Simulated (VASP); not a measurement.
# Be2Co (P6/mmm) in VASP: further runs

Runs on Be2Co. Level: PBE. Tasks: single point.

Everything below comes from runs of VASP 6.6.1. Logs are shortened: lines on timing, memory, paths and dates and some standing lists are left out, and cuts for length are marked.

## 1. The cell of the first run

It takes space group P6/mmm (No. 191, hexagonal). Conventional cell: a = 3.505 Å, b = 3.505 Å, c = 2.390 Å, α = 90.00°, β = 90.00°, γ = 120.00°. Within 2.7 Å of Be (site symmetry -6m2) lie 5 Be at 2.02 to 2.39 Å and 6 Co at 2.35 Å. Within 3.1 Å of Co (site symmetry 6/mmm) lie 12 Be at 2.35 Å and 2 Co at 2.39 Å.

The cell was generated, and may not be a known phase.

## 2. Single point, PBE, collinear spin, ferromagnetic start

INCAR

```
SYSTEM = Be2Co
PREC = Accurate
ENCUT = 600
EDIFF = 1E-6
ISMEAR = 0
SIGMA = 0.1
LREAL = .FALSE.
LASPH = .TRUE.
NELM = 200
ALGO = Normal
ISIF = 2
LWAVE = .FALSE.
LCHARG = .TRUE.
ISPIN = 2
MAGMOM = 0 0 3
LORBIT = 11
LMAXMIX = 4
GGA = PE
LELF = .TRUE.
LVHAR = .TRUE.
NBANDS = 18
GGA_COMPAT = .FALSE.
```

KPOINTS

```
Automatic mesh
0
G
  6 6 4
  0 0 0
```

POSCAR

```
Be2Co
1.0
    3.5049133447     -0.0000000037      0.0000000000
   -1.7524566691      3.0353439964      0.0000000000
    0.0000000000      0.0000000000      2.3901404612
Be Co
2 1
Direct
    0.3333333333      0.6666666667      0.1406148668
    0.6666666667      0.3333333333      0.1406148668
    0.0000000000      0.0000000000      0.6405968163
```

Potentials or basis: VASP PAW PBE potentials, release 64 (Be, Co).

Run with:

```bash
$ cat potpaw_PBE.64/Be/POTCAR potpaw_PBE.64/Co/POTCAR > POTCAR
$ mpirun -np 1 vasp_std > vasp.out
```

OUTCAR:

```text
SYSTEM = Be2Co
   PREC = Accurate
   ENCUT = 600
   EDIFF = 1E-6
   ISMEAR = 0
   LREAL = .FALSE.
   LASPH = .TRUE.
   NELM = 200
   ISIF = 2
   ISPIN = 2
   LORBIT = 11
   GGA = PE

 ion  position               nearest neighbor table
   1  0.333  0.667  0.141-   2 2.02   2 2.02   2 2.02   3 2.35   3 2.35   3 2.35   3 2.35   3 2.35
                             3 2.35
   2  0.667  0.333  0.141-   1 2.02   1 2.02   1 2.02   3 2.35   3 2.35   3 2.35   3 2.35   3 2.35
                             3 2.35
   3  0.000  0.000  0.641-   1 2.35   2 2.35   1 2.35   2 2.35   2 2.35   1 2.35   1 2.35   2 2.35
                             1 2.35   2 2.35   1 2.35   2 2.35

  LATTYP: Found a hexagonal cell.
 ALAT       =     3.5049133447
 C/A-ratio  =     0.6819399586

  Lattice vectors:

 A1 = (   3.5049133447,  -0.0000000037,   0.0000000000)
 A2 = (  -1.7524566691,   3.0353439964,   0.0000000000)
 A3 = (   0.0000000000,   0.0000000000,   2.3901404612)

Analysis of symmetry for initial positions (statically):
=====================================================================
 Subroutine PRICEL returns:
 Original cell was already a primitive cell.

 Routine SETGRP: Setting up the symmetry group for a
 hexagonal supercell.

 Subroutine GETGRP returns: Found 12 space group operations
 (whereof 12 operations were pure point group operations)
 out of a pool of 24 trial point group operations.

The static configuration has the point symmetry C_6v.

Analysis of symmetry for dynamics (positions and initial velocities):
=====================================================================
 Subroutine PRICEL returns:
 Original cell was already a primitive cell.

 Routine SETGRP: Setting up the symmetry group for a
 hexagonal supercell.

 Subroutine GETGRP returns: Found 12 space group operations
 (whereof 12 operations were pure point group operations)
 out of a pool of 24 trial point group operations.

The dynamic configuration has the point symmetry C_6v.

Analysis of structural, dynamic, and magnetic symmetry:
=====================================================================
 Subroutine PRICEL returns:
 Original cell was already a primitive cell.

 Routine SETGRP: Setting up the symmetry group for a
 hexagonal supercell.

 Subroutine GETGRP returns: Found 12 space group operations
 (whereof 12 operations were pure point group operations)
 out of a pool of 24 trial point group operations.

The overall configuration has the point symmetry C_6v.

 Subroutine INISYM returns: Found 12 space group operations
 (whereof 12 operations are pure point group operations),
 and found     1 'primitive' translations

----------------------------------------------------------------------------------------

                                     Primitive cell

  volume of cell :      25.4278

  direct lattice vectors                    reciprocal lattice vectors
     3.504913345 -0.000000004  0.000000000     0.285313759  0.164725975  0.000000000
    -1.752456669  3.035343996  0.000000000     0.000000000  0.329451951  0.000000000
     0.000000000  0.000000000  2.390140461     0.000000000  0.000000000  0.418385453

  length of vectors
     3.504913345  3.504913345  2.390140461     0.329451951  0.329451951  0.418385453

  position of ions in fractional coordinates (direct lattice)
     0.333333333  0.666666667  0.140614867
     0.666666667  0.333333333  0.140614867
     0.000000000  0.000000000  0.640596816

  ion indices of the primitive-cell ions
   primitive index   ion index
                 1           1
                 2           2
                 3           3

----------------------------------------------------------------------------------------

 KPOINTS: Automatic mesh

Automatic generation of k-mesh.
 Grid dimensions read from file:
 generate k-points for:    6    6    4

 Generating k-lattice:

  Cartesian coordinates                     Fractional coordinates (reciprocal lattice)
     0.047552293  0.027454329  0.000000000     0.166666667  0.000000000  0.000000000
     0.000000000  0.054908658  0.000000000    -0.000000000  0.166666667  0.000000000
     0.000000000  0.000000000  0.104596363     0.000000000  0.000000000  0.250000000

  Length of vectors
     0.054908658  0.054908658  0.104596363

  Shift w.r.t. Gamma in fractional coordinates (k-lattice)
     0.000000000  0.000000000  0.000000000

 Subroutine IBZKPT returns following result:
 ===========================================

 Found     21 irreducible k-points:

 Following reciprocal coordinates:
            Coordinates               Weight
  0.000000  0.000000  0.000000      1.000000
  0.166667  0.000000  0.000000      6.000000
  0.333333  0.000000  0.000000      6.000000
  0.500000  0.000000  0.000000      3.000000
  0.166667  0.166667  0.000000      6.000000
  0.333333  0.166667  0.000000     12.000000
[... 13 lines left out ...]
  0.333333  0.166667  0.500000     12.000000
  0.333333  0.333333  0.500000      2.000000
   k-points           NKPTS =     21   k-points in BZ     NKDIM =     21   number of bands    NBANDS=     18
   number of dos      NEDOS =    301   number of ions     NIONS =      3
   total plane-waves  NPLWV =  15680
   dimension x,y,z NGX =    28 NGY =   28 NGZ =   20
   dimension x,y,z NGXF=    56 NGYF=   56 NGZF=   40
   ions per type =               2   1
   NGX,Y,Z   is equivalent  to a cutoff of  13.28, 13.28, 13.91 a.u.
   NGXF,Y,Z  is equivalent  to a cutoff of  26.56, 26.56, 27.82 a.u.
 SYSTEM =  Be2Co
   PREC   = accura    normal or accurate (medium, high low for compatibility)
   ISTART =      0    job   : 0-new  1-cont  2-samecut
   ICHARG =      2    charge: 1-file 2-atom 10-const
   ISPIN  =      2    spin polarized calculation?
   LNONCOLLINEAR =      F non collinear calculations
   LSORBIT =      F    spin-orbit coupling
   LASPH  =      T    aspherical Exc in radial PAW
   ENCUT  =  600.0 eV  44.10 Ry    6.64 a.u.   7.00  7.00  4.77*2*pi/ulx,y,z
   NELM   =    200;   NELMIN=  2; NELMDL= -5     # of ELM steps
   EDIFF  = 0.1E-05   stopping-criterion for ELM
   LREAL  =      F    real-space projection
   EDIFFG = 0.1E-04   stopping-criterion for IOM
   NSW    =      0    number of steps for IOM
   IBRION =     -1    ionic relax: 0-MD 1-quasi-New 2-CG
   NFREE  =      0    steps in history (QN), initial steepest desc. (CG)
   ISIF   =      2    stress and relaxation
   ISYM   =      2    0-nonsym 1-usesym 2-fastsym
   POTIM  = 0.5000    time-step for ionic-motion
   TEBEG  =    0.0;   TEEND  =   0.0 temperature during run
   PSTRESS=    0.0 pullay stress
   NELECT =      13.0000    total number of electrons
   NUPDOWN=      -1.0000    fix difference up-down
   EMIN   =  10.00;   EMAX   =-10.00  energy-range for DOS
   EFERMI =   0.00;   METHOD = LEGACY
   ISMEAR =     0;   SIGMA  =   0.10  broadening in eV -4-tet -1-fermi 0-gaus
   EFERMI_NEDOS =   21; number of points for ismear=-14 and -15
   IALGO  =     38    algorithm
   IMIX   =      4    mixing-type and parameters
     AMIX     =   0.40;   BMIX     =  1.00
     AMIX_MAG =   1.60;   BMIX_MAG =  1.00
  volume/ion in A,a.u.               =       8.48        57.20
  Fermi-wavevector in a.u.,A,eV,Ry     =   1.309040  2.473728 23.314766  1.713587
  Thomas-Fermi vector in A             =   2.439666
   LORBIT       =     11    0 simple, 1 ext, 2 COOP (PROOUT), +10 PAW based schemes
   GGA     = PE    functional components
   LHFCALC =     F    Hartree Fock is set to
   AEXX    =    0.0000 exact exchange contribution
   IVDW    =     0    specifies the selected vdW correction
   LEPSILON=     F    determine dielectric tensor
   LRPA    =     F    only Hartree local field effects (RPA)
 spin polarized calculation
 Gauss-broadening in eV      SIGMA  =   0.10
  energy-cutoff  :      600.00
  volume of cell :       25.43
 maximum number of plane-waves:       864
 NGX is ok and might be reduce to    28

 number of electron      13.0000005 magnetization      -0.0366152

 number of electron      13.0000005 magnetization       0.1417136

 Free energy of the ion-electron system (eV)
  ---------------------------------------------------
  ext. energy  EPLUGINS =         0.00000000
  ---------------------------------------------------
  free energy    TOTEN  =       -15.37468343 eV

  energy without entropy =      -15.36373026  energy(sigma->0) =      -15.36920684

 E-fermi :   8.0078     XC(G=0): -11.9394

 val. band max:        8.0019153194   @ k =   0.3333   0.0000   0.0000
 cond. band min:       8.0091159907   @ k =   0.3333   0.0000   0.0000
 fundamental gap:      0.0072006713
 Fermi energy:         8.0077915348

 spin component 1

 k-point     1 :       0.0000    0.0000    0.0000
  band No.  band energies     occupation
      1      -1.8170      1.00000
      2       4.9627      1.00000
      3       4.9627      1.00000
      4       5.2739      1.00000
      5       7.7697      0.99962
      6       7.7697      0.99962
[... 10 lines left out ...]
     17      35.3231      0.00000
     18      36.2166      0.00000
[... 402 lines left out ...]
      1       4.1122      1.00000
      2       4.1122      1.00000
      3       5.6789      1.00000
      4       5.6789      1.00000
      5       6.8347      1.00000
      6       7.7131      0.99998
[... 10 lines left out ...]
     17      28.1276      0.00000
     18      29.3543      0.00000
 Fermi energy:         8.0077915348

 spin component 2

 k-point     1 :       0.0000    0.0000    0.0000
  band No.  band energies     occupation
      1      -1.8287      1.00000
      2       5.0190      1.00000
      3       5.0190      1.00000
      4       5.3464      1.00000
      5       8.0351      0.34981
      6       8.0351      0.34981
[... 10 lines left out ...]
     17      35.3231      0.00000
     18      36.1923      0.00000
[... 403 lines left out ...]
      2       4.2383      1.00000
      3       5.7197      1.00000
      4       5.7197      1.00000
      5       6.8247      1.00000
      6       7.7962      0.99861
[... 10 lines left out ...]
     17      28.0993      0.00000
     18      29.3624      0.00000

------------------------ aborting loop because EDIFF is reached ----------------------------------------

  FORCE on cell =-STRESS in cart. coord.  units (eV):
  Direction    XX          YY          ZZ          XY          YZ          ZX
  --------------------------------------------------------------------------------------
  -------------------------------------------------------------------------------------
  Total        0.1163678      0.1163678     -0.1360349      0.0000000      0.0000000      0.0000000
  in kB        7.3322103      7.3322103     -8.5714076      0.0000000      0.0000000      0.0000000
  external PRESSURE =       2.0310044 kB  Pullay stress =       0.0000000 kB

 VOLUME and BASIS-vectors are now :
 -----------------------------------------------------------------------------
  energy-cutoff  :      600.00
  volume of cell :       25.43
      direct lattice vectors                 reciprocal lattice vectors
     3.504913345 -0.000000004  0.000000000     0.285313759  0.164725975  0.000000000
    -1.752456669  3.035343996  0.000000000     0.000000000  0.329451951  0.000000000
     0.000000000  0.000000000  2.390140461     0.000000000  0.000000000  0.418385453

 POSITION                                       TOTAL-FORCE (eV/Angst)
 -----------------------------------------------------------------------------------
      0.00000      2.02356      0.33609         0.000000     -0.000000     -0.000121
      1.75246      1.01178      0.33609         0.000000      0.000000     -0.000121
      0.00000      0.00000      1.53112        -0.000000      0.000000      0.000242
 -----------------------------------------------------------------------------------
    total drift:                                0.000000      0.000000      0.000059

  FREE ENERGIE OF THE ION-ELECTRON SYSTEM (eV)
  ---------------------------------------------------
  free  energy   TOTEN  =       -15.3746834253 eV

  energy  without entropy=      -15.3637302582  energy(sigma->0) =      -15.36920684

 total charge

# of ion       s       p       d       tot
------------------------------------------
    1        0.458   0.742   0.000   1.200
    2        0.458   0.742   0.000   1.200
    3        0.478   0.592   7.402   8.473
--------------------------------------------------
tot          1.394   2.075   7.402  10.872

 magnetization (x)

# of ion       s       p       d       tot
------------------------------------------
    1       -0.002  -0.007   0.000  -0.010
    2       -0.002  -0.007   0.000  -0.010
    3        0.000  -0.001   0.167   0.167
--------------------------------------------------
tot         -0.004  -0.015   0.167   0.148
```

It took 53 s on 1 thread of Intel Xeon 8481C, shared host; peak memory 0.16 GiB.

Results:

| Property | Result |
| --- | --- |
| Free energy | -15.3747 eV |
| Pressure | 0.2 GPa |
| Net moment | 0.14 μB per cell |
| Site moments | Be -0.01; Co +0.17 μB |
| Valence electrons inside the program's atomic spheres | Be 1.20; Co 8.47 |

Caveat: the k points lie up to 0.66 Å⁻¹ apart.

## 3. Single point, PBE

This run uses another cell than the first one, of 8.46 Å³/atom.

INCAR

```
SYSTEM = Be2Co
  ALGO = Normal
  EDIFF = 1E-6
  ENCUT = 600
  GGA = PE
  GGA_COMPAT = .False.
  ISIF = 2
  ISMEAR = 0
  LASPH = .True.
  LCHARG = .False.
  LREAL = .False.
  LWAVE = .False.
  NBANDS = 14
  NELM = 120
  PREC = Accurate
  SIGMA = 0.1
```

KPOINTS

```
k-points
0
Gamma
  18 18 20
  0 0 0
```

POSCAR

```
Be2Co
1.0
    3.5007921873      0.0000000000      0.0000000000
   -1.7503960936      3.0317749675      0.0000000000
    0.0000000000      0.0000000000      2.3907814476
Be Co
2 1
Direct
    0.3333333333      0.6666666667      0.0000000000
    0.6666666667      0.3333333333      0.0000000000
    0.0000000000      0.0000000000      0.5000000000
```

Potentials or basis: VASP PAW PBE potentials, release 64 (Be, Co).

Run with:

```bash
$ cat potpaw_PBE.64/Be/POTCAR potpaw_PBE.64/Co/POTCAR > POTCAR
$ mpirun -np 1 vasp_std > vasp.out
```

Run time: 85 s. Hardware: 1 thread of Intel Xeon 8481C, shared host; peak memory 0.29 GiB.

The run converged. Its results:

```yaml
Free_energy: -15.3723 eV
Pressure: 0.2 GPa
Band_gap_on_the_k_mesh: zero (an odd number of electrons rules out a gap without spin polarisation)
```

Levels at points of the mesh, in eV from the Fermi level:
```csv
k point,band 3,band 4,band 5,band 6,band 7,band 8,band 9,band 10
"(0.00, 0.00, 0.00)",-3.12,-2.79,-0.20,-0.20,3.94,3.94,4.29,4.29
"(0.50, 0.00, 0.00)",-2.93,-1.80,-1.14,-1.12,-0.43,-0.23,6.37,12.83
"(0.00, 0.00, 0.50)",-2.50,-2.50,-1.25,-1.25,1.62,4.29,4.29,6.40
"(0.50, 0.00, 0.50)",-2.93,-2.23,-1.78,-0.67,-0.24,3.35,4.08,5.06
```

Caveat: the run has no spin polarisation. Spin polarisation is off, so any magnetic state and its effect on volume and gap are missing.
